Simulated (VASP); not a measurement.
# CoSi2 (Fm-3m) in VASP: a series of runs

Runs on CoSi2. Level: r2SCAN. Tasks: single point, relaxation of cell and atoms.

Program: VASP 6.6.1. These are calculated values, not measurements. Logs are shortened: lines on timing, memory, paths and dates and some standing lists are left out, and cuts for length are marked.

**1. The cell of the first run**

It takes space group Fm-3m (No. 225, cubic). The conventional cell has a = 5.315 Å, b = 5.315 Å, c = 5.315 Å, α = 90.00°, β = 90.00°, γ = 90.00°. Co (site symmetry m-3m) has 8 Si at 2.30 Å within 3.0 Å. Si (site symmetry -43m) has 4 Co at 2.30 Å and 6 Si at 2.66 Å within 3.0 Å.

**2. Single point, r2SCAN**

The input, POSCAR:

```
CoSi2
1.0
    0.0000000000      2.6575317913      2.6575317913
    2.6575317913      0.0000000000      2.6575317913
    2.6575317913      2.6575317913      0.0000000000
Co Si
1 2
Direct
    0.0000000000      0.0000000000      0.0000000000
    0.2500000000      0.2500000000      0.2500000000
    0.7500000000      0.7500000000      0.7500000000
```

The input, INCAR.step1:

```
PREC = Accurate ; ENCUT = 520
ISMEAR = 0 ; SIGMA = 0.1
LREAL = F ; LASPH = T
NELM = 100 ; NBANDS = 16
GGA = PE ; ALGO = Normal
EDIFF = 1E-4 ; LWAVE = T
LCHARG = F
```

The input, INCAR.step2:

```
PREC = Accurate ; ENCUT = 520
EDIFF = 1E-6 ; ISMEAR = 0
SIGMA = 0.1 ; LREAL = F
LASPH = T ; NELM = 100
ALGO = Normal ; ISIF = 2
LWAVE = F ; LCHARG = F
METAGGA = R2SCAN ; LMIXTAU = T
NBANDS = 16 ; ISTART = 1
```

The input, KPOINTS:

```
Automatic mesh
0
Gamma
  14 14 14
```

Potentials or basis: VASP PAW PBE potentials, release 64 (Co, Si).

Run with:

```sh
cat potpaw_PBE.64/Co/POTCAR potpaw_PBE.64/Si/POTCAR > POTCAR
cp INCAR.step1 INCAR
mpirun -np 1 vasp_std > vasp.out
cp INCAR.step2 INCAR
mpirun -np 1 vasp_std > vasp.out
```

OUTCAR:

```text
PREC = Accurate
   ENCUT = 520
   EDIFF = 1E-6
   ISMEAR = 0
   LREAL = F
   LASPH = T
   NELM = 100
   ISIF = 2
   METAGGA = R2SCAN
   ISTART = 1

 ion  position               nearest neighbor table
   1  0.000  0.000  0.000-   3 2.30   3 2.30   3 2.30   2 2.30   2 2.30   2 2.30   3 2.30   2 2.30

   2  0.250  0.250  0.250-   1 2.30   1 2.30   1 2.30   1 2.30   3 2.66   3 2.66   3 2.66   3 2.66
                             3 2.66   3 2.66
   3  0.750  0.750  0.750-   1 2.30   1 2.30   1 2.30   1 2.30   2 2.66   2 2.66   2 2.66   2 2.66
                             2 2.66   2 2.66

  LATTYP: Found a face centered cubic cell.
 ALAT       =     5.3150635826

  Lattice vectors:

 A1 = (   0.0000000000,   2.6575317913,   2.6575317913)
 A2 = (   2.6575317913,   0.0000000000,   2.6575317913)
 A3 = (   2.6575317913,   2.6575317913,   0.0000000000)

Analysis of symmetry for initial positions (statically):
=====================================================================
 Subroutine PRICEL returns:
 Original cell was already a primitive cell.

 Routine SETGRP: Setting up the symmetry group for a
 face centered cubic supercell.

 Subroutine GETGRP returns: Found 48 space group operations
 (whereof 48 operations were pure point group operations)
 out of a pool of 48 trial point group operations.

The static configuration has the point symmetry O_h .

Analysis of symmetry for dynamics (positions and initial velocities):
=====================================================================
 Subroutine PRICEL returns:
 Original cell was already a primitive cell.

 Routine SETGRP: Setting up the symmetry group for a
 face centered cubic supercell.

 Subroutine GETGRP returns: Found 48 space group operations
 (whereof 48 operations were pure point group operations)
 out of a pool of 48 trial point group operations.

The dynamic configuration has the point symmetry O_h .

 Subroutine INISYM returns: Found 48 space group operations
 (whereof 48 operations are pure point group operations),
 and found     1 'primitive' translations

----------------------------------------------------------------------------------------

                                     Primitive cell

  volume of cell :      37.5375

  direct lattice vectors                    reciprocal lattice vectors
     0.000000000  2.657531791  2.657531791    -0.188144504  0.188144504  0.188144504
     2.657531791  0.000000000  2.657531791     0.188144504 -0.188144504  0.188144504
     2.657531791  2.657531791  0.000000000     0.188144504  0.188144504 -0.188144504

  length of vectors
     3.758317502  3.758317502  3.758317502     0.325875840  0.325875840  0.325875840

  position of ions in fractional coordinates (direct lattice)
     0.000000000  0.000000000  0.000000000
     0.250000000  0.250000000  0.250000000
     0.750000000  0.750000000  0.750000000

  ion indices of the primitive-cell ions
   primitive index   ion index
                 1           1
                 2           2
                 3           3

----------------------------------------------------------------------------------------

 KPOINTS: Automatic mesh

Automatic generation of k-mesh.
 Grid dimensions read from file:
 generate k-points for:   14   14   14

 Generating k-lattice:

  Cartesian coordinates                     Fractional coordinates (reciprocal lattice)
    -0.013438893  0.013438893  0.013438893     0.071428571  0.000000000  0.000000000
     0.013438893 -0.013438893  0.013438893     0.000000000  0.071428571  0.000000000
     0.013438893  0.013438893 -0.013438893     0.000000000  0.000000000  0.071428571

  Length of vectors
     0.023276846  0.023276846  0.023276846

  Shift w.r.t. Gamma in fractional coordinates (k-lattice)
     0.000000000  0.000000000  0.000000000

 Subroutine IBZKPT returns following result:
 ===========================================

 Found    104 irreducible k-points:

 Following reciprocal coordinates:
            Coordinates               Weight
  0.000000  0.000000  0.000000      1.000000
  0.071429  0.000000  0.000000      8.000000
  0.142857  0.000000  0.000000      8.000000
  0.214286  0.000000  0.000000      8.000000
  0.285714  0.000000  0.000000      8.000000
  0.357143  0.000000  0.000000      8.000000
[... 16 lines left out ...]
  0.214286  0.142857  0.000000     24.000000
  0.285714  0.142857  0.000000     24.000000
 [... further k-points ...]
   k-points           NKPTS =    104   k-points in BZ     NKDIM =    104   number of bands    NBANDS=     16
   number of dos      NEDOS =    301   number of ions     NIONS =      3
   total plane-waves  NPLWV =  21952
   dimension x,y,z NGX =    28 NGY =   28 NGZ =   28
   dimension x,y,z NGXF=    56 NGYF=   56 NGZF=   56
   ions per type =               1   2
   NGX,Y,Z   is equivalent  to a cutoff of  12.39, 12.39, 12.39 a.u.
   NGXF,Y,Z  is equivalent  to a cutoff of  24.77, 24.77, 24.77 a.u.
 SYSTEM =  unknown system
   PREC   = accura    normal or accurate (medium, high low for compatibility)
   ISTART =      1    job   : 0-new  1-cont  2-samecut
   ICHARG =      0    charge: 1-file 2-atom 10-const
   ISPIN  =      1    spin polarized calculation?
   LNONCOLLINEAR =      F non collinear calculations
   LSORBIT =      F    spin-orbit coupling
   LASPH  =      T    aspherical Exc in radial PAW
   ENCUT  =  520.0 eV  38.22 Ry    6.18 a.u.   6.99  6.99  6.99*2*pi/ulx,y,z
   NELM   =    100;   NELMIN=  2; NELMDL=  0     # of ELM steps
   EDIFF  = 0.1E-05   stopping-criterion for ELM
   LREAL  =      F    real-space projection
   EDIFFG = 0.1E-04   stopping-criterion for IOM
   NSW    =      0    number of steps for IOM
   IBRION =     -1    ionic relax: 0-MD 1-quasi-New 2-CG
   NFREE  =      0    steps in history (QN), initial steepest desc. (CG)
   ISIF   =      2    stress and relaxation
   ISYM   =      2    0-nonsym 1-usesym 2-fastsym
   POTIM  = 0.5000    time-step for ionic-motion
   TEBEG  =    0.0;   TEEND  =   0.0 temperature during run
   PSTRESS=    0.0 pullay stress
   NELECT =      17.0000    total number of electrons
   NUPDOWN=      -1.0000    fix difference up-down
   EMIN   =  10.00;   EMAX   =-10.00  energy-range for DOS
   EFERMI =   0.00;   METHOD = LEGACY
   ISMEAR =     0;   SIGMA  =   0.10  broadening in eV -4-tet -1-fermi 0-gaus
   EFERMI_NEDOS =   21; number of points for ismear=-14 and -15
   IALGO  =     38    algorithm
   IMIX   =      4    mixing-type and parameters
     AMIX     =   0.40;   BMIX     =  1.00
     AMIX_MAG =   1.60;   BMIX_MAG =  1.00
  volume/ion in A,a.u.               =      12.51        84.44
  Fermi-wavevector in a.u.,A,eV,Ry     =   1.257195  2.375754 21.504545  1.580539
  Thomas-Fermi vector in A             =   2.390866
   LORBIT       =      0    0 simple, 1 ext, 2 COOP (PROOUT), +10 PAW based schemes
   METAGGA = R2SCAN    functional components
   LHFCALC =     F    Hartree Fock is set to
   AEXX    =    0.0000 exact exchange contribution
   IVDW    =     0    specifies the selected vdW correction
   LEPSILON=     F    determine dielectric tensor
   LRPA    =     F    only Hartree local field effects (RPA)
 non-spin polarized calculation
 Gauss-broadening in eV      SIGMA  =   0.10
  energy-cutoff  :      520.00
  volume of cell :       37.54
 maximum number of plane-waves:      1026
   NGX = 13   NGY = 13   NGZ = 13

 number of electron      17.0000004 magnetization

 Free energy of the ion-electron system (eV)
  ---------------------------------------------------
  ext. energy  EPLUGINS =         0.00000000
  ---------------------------------------------------
  free energy    TOTEN  =       -32.01137121 eV

  energy without entropy =      -32.00655159  energy(sigma->0) =      -32.00896140

 E-fermi :  10.3198     XC(G=0): -12.6573

 val. band max:       10.3178510518   @ k =  -0.2857   0.2143   0.0714
 cond. band min:      10.3299516917   @ k =   0.3571   0.0714   0.0000
 fundamental gap:      0.0121006399
 Fermi energy:        10.3197563663

 k-point     1 :       0.0000    0.0000    0.0000
  band No.  band energies     occupation
      1      -3.6599      2.00000
      2       5.9467      2.00000
      3       5.9467      2.00000
      4       5.9467      2.00000
      5       8.2163      2.00000
      6       8.2163      2.00000
[... 8 lines left out ...]
     15      16.5658      0.00000
     16      16.5658      0.00000

 k-point     2 :       0.0714    0.0000    0.0000
  band No.  band energies     occupation
      1      -3.5768      2.00000
      2       5.7552      2.00000
      3       5.9767      2.00000
      4       5.9767      2.00000
      5       8.1915      2.00000
      6       8.1915      2.00000
[... 8 lines left out ...]
     15      16.2263      0.00000
     16      16.4216      0.00000

 k-point     3 :       0.1429    0.0000    0.0000
  band No.  band energies     occupation
      1      -3.3285      2.00000
      2       5.2206      2.00000
      3       6.0614      2.00000
      4       6.0614      2.00000
      5       8.1322      2.00000
      6       8.1322      2.00000
[... 8 lines left out ...]
     15      16.0713      0.00000
     16      16.7325      0.00000

 k-point     4 :       0.2143    0.0000    0.0000
  band No.  band energies     occupation
      1      -2.9185      2.00000
      2       4.4228      2.00000
      3       6.1828      2.00000
      4       6.1828      2.00000
      5       8.0799      2.00000
      6       8.0799      2.00000
[... 8 lines left out ...]
     15      16.8929      0.00000
     16      17.9224      0.00000
[... 324 lines left out ...]
 k-point    22 :       0.1429    0.1429    0.0000
  band No.  band energies     occupation
      1      -3.2180      2.00000
      2       5.3364      2.00000
      3       5.9649      2.00000
      4       5.9649      2.00000
      5       7.7928      2.00000
      6       8.3291      2.00000
[... 8 lines left out ...]
     15      17.2567      0.00000
     16      17.2567      0.00000

 k-point    23 :       0.2143    0.1429    0.0000
  band No.  band energies     occupation
      1      -2.9170      2.00000
      2       4.8877      2.00000
      3       6.0030      2.00000
      4       6.0519      2.00000
      5       7.5586      2.00000
      6       8.3713      2.00000
[... 8 lines left out ...]
     15      18.1430      0.00000
     16      18.2907      0.00000

 k-point    24 :       0.2857    0.1429    0.0000
  band No.  band energies     occupation
      1      -2.4574      2.00000
      2       4.1516      2.00000
      3       6.0843      2.00000
      4       6.1793      2.00000
      5       7.3520      2.00000
      6       8.4162      2.00000
[... 8 lines left out ...]
     15      19.2119      0.00000
     16      19.5648      0.00000

 [... further k-points ...]

------------------------ aborting loop because EDIFF is reached ----------------------------------------

  FORCE on cell =-STRESS in cart. coord.  units (eV):
  Direction    XX          YY          ZZ          XY          YZ          ZX
  --------------------------------------------------------------------------------------
  -------------------------------------------------------------------------------------
  Total       -0.0219460     -0.0219460     -0.0219460     -0.0000000      0.0000000     -0.0000000
  in kB       -0.9367002     -0.9367002     -0.9367002     -0.0000000      0.0000000     -0.0000000
  external PRESSURE =      -0.9367002 kB  Pullay stress =       0.0000000 kB

 VOLUME and BASIS-vectors are now :
 -----------------------------------------------------------------------------
  energy-cutoff  :      520.00
  volume of cell :       37.54
      direct lattice vectors                 reciprocal lattice vectors
     0.000000000  2.657531791  2.657531791    -0.188144504  0.188144504  0.188144504
     2.657531791  0.000000000  2.657531791     0.188144504 -0.188144504  0.188144504
     2.657531791  2.657531791  0.000000000     0.188144504  0.188144504 -0.188144504

 POSITION                                       TOTAL-FORCE (eV/Angst)
 -----------------------------------------------------------------------------------
      0.00000      0.00000      0.00000         0.000000      0.000000      0.000000
      1.32877      1.32877      1.32877         0.000000      0.000000      0.000000
      3.98630      3.98630      3.98630        -0.000000     -0.000000     -0.000000
 -----------------------------------------------------------------------------------
    total drift:                               -0.000000     -0.000000      0.000000

  FREE ENERGIE OF THE ION-ELECTRON SYSTEM (eV)
  ---------------------------------------------------
  free  energy   TOTEN  =       -32.0113712087 eV

  energy  without entropy=      -32.0065515914  energy(sigma->0) =      -32.00896140
```

Run time: 3 min. Hardware: 1 thread of Intel Xeon 6975P-C (Granite Rapids), shared host; peak memory 0.19 GiB.

Results:

```yaml
Free_energy: -32.0114 eV
Pressure: -0.1 GPa
Band_gap_on_the_k_mesh: zero (an odd number of electrons rules out a gap without spin polarisation)
```

Caveat: the PAW data sets were made with another functional, which shifts forces and pressure a little; the run has no spin polarisation.

[end of part 1 of 2]
